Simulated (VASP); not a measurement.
Input of a VASP 6.6.1 run:

Contents of INCAR:

```
PREC = Accurate
ENCUT = 600
EDIFF = 1E-7
ISMEAR = 0
SIGMA = 0.1
LREAL = F
LASPH = T
NELM = 100
ALGO = Normal
ISIF = 3
LWAVE = F
LCHARG = F
GGA = PE
IBRION = 2
NSW = 100
EDIFFG = -0.01
```

The input KPOINTS:

```
regular mesh
0
Gamma
  12 12 4
```

File POSCAR:

```
Hf4F3
1.0
    3.1868590823      0.0000000000      0.0000000000
   -1.5934295412      2.7599009236      0.0000000000
    0.0000000000      0.0000000000     13.7648355152
Hf F
4 3
Direct
    0.6666666667      0.3333333333      0.8729838621
    0.3333333333      0.6666666667      0.1270161379
    0.6666666667      0.3333333333      0.3008606228
    0.3333333333      0.6666666667      0.6991393772
    0.0000000000      0.0000000000      0.0000000000
    0.3333333333      0.6666666667      0.4021264819
    0.6666666667      0.3333333333      0.5978735181
```

Potentials or basis: VASP PAW PBE potentials, release 64 (Hf_pv, F).

Run with:

```sh
$ cat potpaw_PBE.64/Hf_pv/POTCAR potpaw_PBE.64/F/POTCAR > POTCAR
$ mpirun -np 1 vasp_std > vasp.out
```

Predict the band gap on the k mesh.

zero (an odd number of electrons rules out a gap without spin polarisation).

Estimate the relaxed volume.

17.16 Å³/atom.

Estimate the space group after relaxing (to 0.1 Å).

P-3m1 (No. 164).

Estimate the relaxed cell.

a = 3.176 Å, b = 3.176 Å, c = 13.748 Å, α = 90.00°, β = 90.00°, γ = 120.00°.

Forces in eV/Å, atoms in the order of the input:
```
Hf   0.000  0.000 -0.006
Hf   0.000  0.000  0.006
Hf   0.000  0.000 -0.010
Hf   0.000  0.000  0.010
F    0.000  0.000  0.000
F    0.000  0.000  0.001
F    0.000  0.000 -0.001
```

Caveat: spin-orbit coupling is left out, which moves the levels of the heavy elements; an odd number of electrons without spin polarisation forces a metal; a magnetic or distorted state may lie lower.

Run time: the PBE cell relaxation behind this (7 atoms in its input) took 19 min of wall time on one MPI rank of Intel Xeon Platinum 8124M (Skylake/Cascade Lake). The host was shared, so the time is rough.
